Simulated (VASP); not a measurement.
Here is a VASP 6.6.1 calculation.

INCAR

```
PREC = Accurate ; ENCUT = 520
EDIFF = 1E-6 ; ISMEAR = 0
SIGMA = 0.1 ; LREAL = False
LASPH = True ; NELM = 80
ALGO = Fast ; ISIF = 2
LWAVE = False ; LCHARG = False
GGA = PE ; IVDW = 12
NBANDS = 22
```

Contents of KPOINTS:

```
regular mesh
0
Gamma
  12 12 12
```

File POSCAR:

```
Bi
1.0
    2.1929776248      1.2661162220      3.6515243950
   -2.1929776248      1.2661162220      3.6515243950
    0.0000000000     -2.5322324440      3.6515243951
Bi
2
Direct
    0.2430100790      0.2430100790      0.2430100790
    0.7569899210      0.7569899210      0.7569899210
```

Potentials or basis: VASP PAW PBE potentials, release 64 (Bi_d).

The run is started by

```console
$ cat potpaw_PBE.64/Bi_d/POTCAR > POTCAR
$ mpirun -np 1 vasp_std > vasp.out
```

Predict the band gap on the k mesh.

zero (bands 15 and 16 overlap by 0.30 eV).

What does it give for the pressure?

7.2 GPa.

What does it give for the dispersion energy per atom?

-0.526 eV.

Stress tensor (GPa, compression positive):
```
7.20 0.00 0.00
0.00 7.20 0.00
0.00 0.00 7.07
```

Caveat: the cell stands under pressure; spin-orbit coupling is left out, which moves the levels of the heavy elements.

Time and hardware: the PBE+D3(BJ) single point behind this (2 atoms in its input) needed 7.1 min of wall time on one MPI rank of virtual AMD Turin. The host was shared, so the time is rough.
